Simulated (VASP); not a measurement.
# SiGe5 (P3m1) in VASP: a series of runs

SiGe5 is run at these levels: PBE, r2SCAN; tasks: single point.

Everything below comes from runs of VASP 6.6.1. Logs are shortened: lines on timing, memory, paths and dates and some standing lists are left out, and cuts for length are marked.

### Step 1. The cell of the first run

It takes space group P3m1 (No. 156, trigonal). The conventional cell has a = 4.113 Å, b = 4.113 Å, c = 10.075 Å, α = 90.00°, β = 90.00°, γ = 120.00°. Within 3.3 Å of Si (site symmetry 3m) lie 4 Ge at 2.47 to 2.50 Å. Within 3.3 Å of Ge (site symmetry 3m) lie 4 Ge at 2.53 to 2.55 Å. Ge (site symmetry 3m) has 4 Ge at 2.53 to 2.54 Å within 3.3 Å. Within 3.3 Å of Ge (site symmetry 3m) lie 3 Si at 2.50 Å and 1 Ge at 2.55 Å. Ge (site symmetry 3m) has 4 Ge at 2.53 to 2.54 Å within 3.3 Å. Within 3.3 Å of Ge (site symmetry 3m) lie 1 Si at 2.47 Å and 3 Ge at 2.53 Å.

### Step 2. Single point, PBE (24.60 Å³/atom)

INCAR

```
ALGO = Normal
EDIFF = 1E-6
ENCUT = 520
GGA = PE
ISIF = 2
ISMEAR = 0
LASPH = True
LCHARG = False
LREAL = False
LWAVE = False
NBANDS = 46
NELM = 60
PREC = Accurate
SIGMA = 0.01
```

KPOINTS

```
k-points
0
Gamma
  6 6 2
```

POSCAR

```
SiGe5
1.0
    4.1128137118      0.0000000000      0.0000000000
   -2.0564068559      3.5618011555      0.0000000000
    0.0000000000      0.0000000000     10.0751375540
Si Ge
1 5
Direct
    0.0000000000      0.0000000000      0.0001388545
    0.6666666667      0.3333333333      0.6685092886
    0.3333333333      0.6666666667      0.3313839632
    0.6666666667      0.3333333333      0.9211499591
    0.3333333333      0.6666666667      0.5831655750
    0.0000000000      0.0000000000      0.2456523596
```

Potentials or basis: VASP PAW PBE potentials, release 64 (Si, Ge_d).

The run is started by

```console
$ cat potpaw_PBE.64/Si/POTCAR potpaw_PBE.64/Ge_d/POTCAR > POTCAR
$ mpirun -np 1 vasp_std > vasp.out
```

OUTCAR:

```text
EDIFF = 1E-6
   ENCUT = 520
   GGA = PE
   ISIF = 2
   ISMEAR = 0
   LASPH = True
   LREAL = False
   NELM = 60
   PREC = Accurate

 ion  position               nearest neighbor table
   1  0.000  0.000  0.000-   6 2.47   4 2.50   4 2.50   4 2.50
   2  0.667  0.333  0.669-   5 2.53   5 2.53   5 2.53   4 2.55
   3  0.333  0.667  0.331-   6 2.53   6 2.53   6 2.53   5 2.54
   4  0.667  0.333  0.921-   1 2.50   1 2.50   1 2.50   2 2.55
   5  0.333  0.667  0.583-   2 2.53   2 2.53   2 2.53   3 2.54
   6  0.000  0.000  0.246-   1 2.47   3 2.53   3 2.53   3 2.53

  LATTYP: Found a hexagonal cell.
 ALAT       =     4.1128137118
 C/A-ratio  =     2.4496946033

  Lattice vectors:

 A1 = (   4.1128137118,   0.0000000000,   0.0000000000)
 A2 = (  -2.0564068559,   3.5618011555,   0.0000000000)
 A3 = (   0.0000000000,   0.0000000000,  10.0751375540)

Analysis of symmetry for initial positions (statically):
=====================================================================
 Subroutine PRICEL returns:
 Original cell was already a primitive cell.

 Routine SETGRP: Setting up the symmetry group for a
 hexagonal supercell.

 Subroutine GETGRP returns: Found  6 space group operations
 (whereof  6 operations were pure point group operations)
 out of a pool of 24 trial point group operations.

The static configuration has the point symmetry C_3v.

Analysis of symmetry for dynamics (positions and initial velocities):
=====================================================================
 Subroutine PRICEL returns:
 Original cell was already a primitive cell.

 Routine SETGRP: Setting up the symmetry group for a
 hexagonal supercell.

 Subroutine GETGRP returns: Found  6 space group operations
 (whereof  6 operations were pure point group operations)
 out of a pool of 24 trial point group operations.

The dynamic configuration has the point symmetry C_3v.

 Subroutine INISYM returns: Found  6 space group operations
 (whereof  6 operations are pure point group operations),
 and found     1 'primitive' translations

----------------------------------------------------------------------------------------

                                     Primitive cell

  volume of cell :     147.5909

  direct lattice vectors                    reciprocal lattice vectors
     4.112813712  0.000000000  0.000000000     0.243142547  0.140378415  0.000000000
    -2.056406856  3.561801155  0.000000000     0.000000000  0.280756830  0.000000000
     0.000000000  0.000000000 10.075137554     0.000000000  0.000000000  0.099254228

  length of vectors
     4.112813712  4.112813712 10.075137554     0.280756830  0.280756830  0.099254228

  position of ions in fractional coordinates (direct lattice)
     0.000000000  0.000000000  0.000138855
     0.666666667  0.333333333  0.668509289
     0.333333333  0.666666667  0.331383963
     0.666666667  0.333333333  0.921149959
     0.333333333  0.666666667  0.583165575
     0.000000000  0.000000000  0.245652360

  ion indices of the primitive-cell ions
   primitive index   ion index
                 1           1
                 2           2
                 3           3
                 4           4
                 5           5
                 6           6

----------------------------------------------------------------------------------------

 KPOINTS: k-points

Automatic generation of k-mesh.
 Grid dimensions read from file:
 generate k-points for:    6    6    2

 Generating k-lattice:

  Cartesian coordinates                     Fractional coordinates (reciprocal lattice)
     0.040523758  0.023396402  0.000000000     0.166666667  0.000000000  0.000000000
     0.000000000  0.046792805  0.000000000     0.000000000  0.166666667  0.000000000
     0.000000000  0.000000000  0.049627114     0.000000000  0.000000000  0.500000000

  Length of vectors
     0.046792805  0.046792805  0.049627114

  Shift w.r.t. Gamma in fractional coordinates (k-lattice)
     0.000000000  0.000000000  0.000000000

 Subroutine IBZKPT returns following result:
 ===========================================

 Found     14 irreducible k-points:

 Following reciprocal coordinates:
            Coordinates               Weight
  0.000000  0.000000  0.000000      1.000000
  0.166667  0.000000  0.000000      6.000000
  0.333333  0.000000  0.000000      6.000000
  0.500000 -0.000000  0.000000      3.000000
  0.166667  0.166667  0.000000      6.000000
  0.333333  0.166667  0.000000     12.000000
  0.333333  0.333333  0.000000      2.000000
  0.000000  0.000000  0.500000      1.000000
  0.166667  0.000000  0.500000      6.000000
  0.333333  0.000000  0.500000      6.000000
  0.500000 -0.000000  0.500000      3.000000
  0.166667  0.166667  0.500000      6.000000
  0.333333  0.166667  0.500000     12.000000
  0.333333  0.333333  0.500000      2.000000
   k-points           NKPTS =     14   k-points in BZ     NKDIM =     14   number of bands    NBANDS=     46
   number of dos      NEDOS =    301   number of ions     NIONS =      6
   total plane-waves  NPLWV =  81920
   dimension x,y,z NGX =    32 NGY =   32 NGZ =   80
   dimension x,y,z NGXF=    64 NGYF=   64 NGZF=  160
   ions per type =               1   5
   NGX,Y,Z   is equivalent  to a cutoff of  12.93, 12.93, 13.20 a.u.
   NGXF,Y,Z  is equivalent  to a cutoff of  25.87, 25.87, 26.40 a.u.
 SYSTEM =  unknown system
   PREC   = accura    normal or accurate (medium, high low for compatibility)
   ISTART =      0    job   : 0-new  1-cont  2-samecut
   ICHARG =      2    charge: 1-file 2-atom 10-const
   ISPIN  =      1    spin polarized calculation?
   LNONCOLLINEAR =      F non collinear calculations
   LSORBIT =      F    spin-orbit coupling
   LASPH  =      T    aspherical Exc in radial PAW
   ENCUT  =  520.0 eV  38.22 Ry    6.18 a.u.   7.65  7.65 18.73*2*pi/ulx,y,z
   NELM   =     60;   NELMIN=  2; NELMDL= -5     # of ELM steps
   EDIFF  = 0.1E-05   stopping-criterion for ELM
   LREAL  =      F    real-space projection
   EDIFFG = 0.1E-04   stopping-criterion for IOM
   NSW    =      0    number of steps for IOM
   IBRION =     -1    ionic relax: 0-MD 1-quasi-New 2-CG
   NFREE  =      0    steps in history (QN), initial steepest desc. (CG)
   ISIF   =      2    stress and relaxation
   ISYM   =      2    0-nonsym 1-usesym 2-fastsym
   POTIM  = 0.5000    time-step for ionic-motion
   TEBEG  =    0.0;   TEEND  =   0.0 temperature during run
   PSTRESS=    0.0 pullay stress
   NELECT =      74.0000    total number of electrons
   NUPDOWN=      -1.0000    fix difference up-down
   EMIN   =  10.00;   EMAX   =-10.00  energy-range for DOS
   EFERMI =   0.00;   METHOD = LEGACY
   ISMEAR =     0;   SIGMA  =   0.01  broadening in eV -4-tet -1-fermi 0-gaus
   EFERMI_NEDOS =   21; number of points for ismear=-14 and -15
   IALGO  =     38    algorithm
   IMIX   =      4    mixing-type and parameters
     AMIX     =   0.40;   BMIX     =  1.00
     AMIX_MAG =   1.60;   BMIX_MAG =  1.00
  volume/ion in A,a.u.               =      24.60       166.00
  Fermi-wavevector in a.u.,A,eV,Ry     =   1.300565  2.457712 23.013849  1.691470
  Thomas-Fermi vector in A             =   2.431756
   LORBIT       =      0    0 simple, 1 ext, 2 COOP (PROOUT), +10 PAW based schemes
   GGA     = PE    functional components
   LHFCALC =     F    Hartree Fock is set to
   AEXX    =    0.0000 exact exchange contribution
   IVDW    =     0    specifies the selected vdW correction
   LEPSILON=     F    determine dielectric tensor
   LRPA    =     F    only Hartree local field effects (RPA)
 non-spin polarized calculation
 Gauss-broadening in eV      SIGMA  =   0.01
  energy-cutoff  :      520.00
  volume of cell :      147.59
 maximum number of plane-waves:      4015
 NGX is ok and might be reduce to    32
   NGX = 15   NGY = 15   NGZ = 37

 number of electron      74.0000011 magnetization

 Free energy of the ion-electron system (eV)
  ---------------------------------------------------
  ext. energy  EPLUGINS =         0.00000000
  ---------------------------------------------------
  free energy    TOTEN  =       -27.79085797 eV

  energy without entropy =      -27.79070125  energy(sigma->0) =      -27.79077961

 E-fermi :   4.1945     XC(G=0):  -9.3816

 val. band max:        4.1944597508   @ k =   0.0000   0.0000   0.0000
 cond. band min:       4.1944647442   @ k =   0.0000   0.0000   0.0000
 fundamental gap:      0.0000049934
 Fermi energy:         4.1944622475

 k-point     1 :       0.0000    0.0000    0.0000
  band No.  band energies     occupation
      1     -20.4505      2.00000
      2     -20.4505      2.00000
      3     -20.4468      2.00000
      4     -20.4276      2.00000
      5     -20.4276      2.00000
      6     -20.4247      2.00000
[... 38 lines left out ...]
     45       7.6525      0.00000
     46       7.9717      0.00000

 k-point     2 :       0.1667    0.0000    0.0000
  band No.  band energies     occupation
      1     -20.4615      2.00000
      2     -20.4545      2.00000
      3     -20.4454      2.00000
      4     -20.4315      2.00000
      5     -20.4283      2.00000
      6     -20.4160      2.00000
[... 38 lines left out ...]
     45       8.1781      0.00000
     46       8.1932      0.00000

 k-point     3 :       0.3333    0.0000    0.0000
  band No.  band energies     occupation
      1     -20.4658      2.00000
      2     -20.4587      2.00000
      3     -20.4522      2.00000
      4     -20.4370      2.00000
      5     -20.4180      2.00000
      6     -20.4065      2.00000
[... 38 lines left out ...]
     45       9.0286      0.00000
     46       9.4212      0.00000

 k-point     4 :       0.5000   -0.0000    0.0000
  band No.  band energies     occupation
      1     -20.4631      2.00000
      2     -20.4597      2.00000
      3     -20.4577      2.00000
      4     -20.4389      2.00000
      5     -20.4059      2.00000
      6     -20.3984      2.00000
[... 430 lines left out ...]
     45       8.9598      0.00000
     46       9.2040      0.00000

 k-point    13 :       0.3333    0.1667    0.5000
  band No.  band energies     occupation
      1     -20.4676      2.00000
      2     -20.4638      2.00000
      3     -20.4564      2.00000
      4     -20.4465      2.00000
      5     -20.4019      2.00000
      6     -20.3925      2.00000
[... 38 lines left out ...]
     45       9.0353      0.00000
     46       9.3517      0.00000

 k-point    14 :       0.3333    0.3333    0.5000
  band No.  band energies     occupation
      1     -20.4732      2.00000
      2     -20.4630      2.00000
      3     -20.4595      2.00000
      4     -20.4525      2.00000
      5     -20.3948      2.00000
      6     -20.3851      2.00000
[... 38 lines left out ...]
     45       9.8235      0.00000
     46       9.8902      0.00000

------------------------ aborting loop because EDIFF is reached ----------------------------------------

  FORCE on cell =-STRESS in cart. coord.  units (eV):
  Direction    XX          YY          ZZ          XY          YZ          ZX
  --------------------------------------------------------------------------------------
  -------------------------------------------------------------------------------------
  Total       -2.8076510     -2.8076510     -3.1097478     -0.0000000      0.0000000     -0.0000000
  in kB      -30.4785298    -30.4785298    -33.7579491     -0.0000000      0.0000000     -0.0000000
  external PRESSURE =     -31.5716696 kB  Pullay stress =       0.0000000 kB

 VOLUME and BASIS-vectors are now :
 -----------------------------------------------------------------------------
  energy-cutoff  :      520.00
  volume of cell :      147.59
      direct lattice vectors                 reciprocal lattice vectors
     4.112813712  0.000000000  0.000000000     0.243142547  0.140378415  0.000000000
    -2.056406856  3.561801155  0.000000000     0.000000000  0.280756830  0.000000000
     0.000000000  0.000000000 10.075137554     0.000000000  0.000000000  0.099254228

 POSITION                                       TOTAL-FORCE (eV/Angst)
 -----------------------------------------------------------------------------------
      0.00000      0.00000      0.00140         0.000000      0.000000      0.048844
      2.05641      1.18727      6.73532        -0.000000      0.000000     -0.002461
     -0.00000      2.37453      3.33874         0.000000      0.000000     -0.010041
      2.05641      1.18727      9.28071        -0.000000      0.000000     -0.005365
     -0.00000      2.37453      5.87547        -0.000000      0.000000     -0.000621
      0.00000      0.00000      2.47498         0.000000     -0.000000     -0.030356
 -----------------------------------------------------------------------------------
    total drift:                                0.000000     -0.000000      0.002694

  FREE ENERGIE OF THE ION-ELECTRON SYSTEM (eV)
  ---------------------------------------------------
  free  energy   TOTEN  =       -27.7908579705 eV

  energy  without entropy=      -27.7907012512  energy(sigma->0) =      -27.79077961
```

It took 49 s on 1 thread of Intel Xeon 6975P-C (Granite Rapids), shared host; peak memory 0.29 GiB.

What came out:

```yaml
Free_energy: -27.7909 eV
Pressure: -3.2 GPa
Largest_force: 0.049 eV/Å
Band_gap_on_the_k_mesh: zero (filled and empty bands touch)
```

Forces in eV/Å, atoms in the order of the input:
```
Si   0.000  0.000  0.049
Ge   0.000  0.000 -0.002
Ge   0.000  0.000 -0.010
Ge   0.000  0.000 -0.005
Ge   0.000  0.000 -0.001
Ge   0.000  0.000 -0.030
```

Caveat: the cell stands under tension; semilocal functionals underestimate gaps, so a narrow gap can read as zero.

### Step 3. Single point, r2SCAN (20.96 Å³/atom)

This run uses another cell than the first one, of 20.96 Å³/atom.

POSCAR

```
SiGe5
1.0
    3.9030133905      0.0000000000      0.0000000000
   -1.9515066952      3.3801087474      0.0000000000
    0.0000000000      0.0000000000      9.5312211459
Si Ge
1 5
Direct
    0.0000000000      0.0000000000     -0.0000873144
    0.6666666667      0.3333333333      0.6680960126
    0.3333333333      0.6666666667      0.3315525354
    0.6666666667      0.3333333333      0.9207788447
    0.3333333333      0.6666666667      0.5833341071
    0.0000000000      0.0000000000      0.2463258147
```

INCAR.step1

```
SYSTEM = SiGe5
PREC = Accurate
ENCUT = 520
ISMEAR = 0
SIGMA = 0.01
LREAL = .FALSE.
LASPH = .TRUE.
NELM = 80
NBANDS = 46
GGA = PE
ALGO = Normal
EDIFF = 1E-4
LWAVE = .TRUE.
LCHARG = .FALSE.
```

INCAR.step2

```
SYSTEM = SiGe5
PREC = Accurate
ENCUT = 520
EDIFF = 1E-6
ISMEAR = 0
SIGMA = 0.01
LREAL = .FALSE.
LASPH = .TRUE.
NELM = 80
ALGO = Normal
ISIF = 2
LWAVE = .FALSE.
LCHARG = .TRUE.
METAGGA = R2SCAN
LMIXTAU = .TRUE.
LELF = .TRUE.
LVHAR = .TRUE.
NBANDS = 46
ISTART = 1
```

KPOINTS

```
Automatic mesh
0
G
  6 6 2
  0 0 0
```

Potentials or basis: VASP PAW PBE potentials, release 64 (Si, Ge_d).

The run is started by

```console
$ cat potpaw_PBE.64/Si/POTCAR potpaw_PBE.64/Ge_d/POTCAR > POTCAR
$ cp INCAR.step1 INCAR
$ mpirun -np 1 vasp_std > vasp.out
$ cp INCAR.step2 INCAR
$ mpirun -np 1 vasp_std > vasp.out
```

It took 2.8 min on 1 thread of Intel Xeon 6975P-C (Granite Rapids), shared host; peak memory 0.28 GiB.

The run converged. Its results:

```
Free energy            : -77.9001 eV
Pressure               : 5.5 GPa
Largest force          : 0.046 eV/Å
Band gap on the k mesh : 0.79 eV (least direct gap 0.98 eV)
```

Forces in eV/Å, atoms in the order of the input:
```
Si   0.000  0.000 -0.046
Ge   0.000  0.000  0.018
Ge   0.000  0.000  0.015
Ge   0.000  0.000  0.026
Ge   0.000  0.000 -0.020
Ge   0.000  0.000  0.007
```

Levels at points of the mesh, in eV from the valence-band top:
| k point | band 34 | band 35 | band 36 | band 37 | band 38 | band 39 | band 40 | band 41 |
| --- | --- | --- | --- | --- | --- | --- | --- | --- |
| (0.00, 0.00, 0.00) | -1.20 | -0.01 | 0.00 | 0.00 | 0.98 | 1.10 | 1.62 | 2.67 |
| (0.50, 0.00, 0.00) | -3.35 | -3.29 | -2.25 | -2.13 | 0.79 | 0.93 | 2.00 | 2.13 |
| (0.00, 0.00, 0.50) | -0.69 | -0.69 | -0.49 | -0.49 | 0.84 | 1.69 | 1.73 | 3.26 |
| (0.50, 0.00, 0.50) | -3.18 | -3.01 | -1.55 | -1.54 | 0.87 | 1.03 | 1.36 | 2.98 |

Caveat: the cell stands under pressure; the PAW data sets were made with another functional, which shifts forces and pressure a little. A k mesh can miss the band edges.

[end of part 1 of 2]
